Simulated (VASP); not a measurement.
Input of a VASP 6.6.1 run:

POSCAR

```
Sb
1.0
   -2.8802978656      2.8787799639      1.5328668964
    2.8787799639     -2.8802978656      1.5328668964
    2.8991798856      2.8991798856     -1.5356469361
Sb
2
Direct
    0.0001435861      0.9998564139      0.0000000000
    0.7498564139      0.2501435861      0.5000000000
```

The input INCAR.step1:

```
ALGO = Normal
EDIFF = 1E-4
ENCUT = 520
GGA = PE
ISMEAR = -1
LASPH = True
LCHARG = False
LREAL = False
LWAVE = True
NBANDS = 12
NELM = 80
PREC = Accurate
SIGMA = 0.1
```

INCAR.step2

```
ALGO = Normal
EDIFF = 1E-6
ENCUT = 520
ISIF = 2
ISMEAR = -1
ISTART = 1
LASPH = True
LCHARG = False
LMIXTAU = True
LREAL = False
LWAVE = False
METAGGA = R2SCAN
NBANDS = 12
NELM = 80
PREC = Accurate
SIGMA = 0.1
```

File KPOINTS:

```
k-points
0
Gamma
  13 13 8
```

Potentials or basis: VASP PAW PBE potentials, release 64 (Sb).

Run with:

```bash
$ cat potpaw_PBE.64/Sb/POTCAR > POTCAR
$ cp INCAR.step1 INCAR
$ mpirun -np 1 vasp_std > vasp.out
$ cp INCAR.step2 INCAR
$ mpirun -np 1 vasp_std > vasp.out
```

Task: What does it give for the band gap on the k mesh?

Result: Zero (bands 5 and 6 overlap by 6.58 eV).

Task: Predict the pressure.

Result: 10.5 GPa.

Stress tensor (GPa, compression positive):
```
10.90  0.10 -0.03
 0.10 10.90 -0.03
-0.03 -0.03  9.84
```

Caveat: the cell stands under pressure; the PAW data sets were made with another functional, which shifts forces and pressure a little; spin-orbit coupling is left out, which moves the levels of the heavy elements.

The r2SCAN single point behind this (2 atoms in its input) took 15 min of wall time on one MPI rank of Intel Xeon 8259CL. The host was shared with other jobs, which can slow a run.
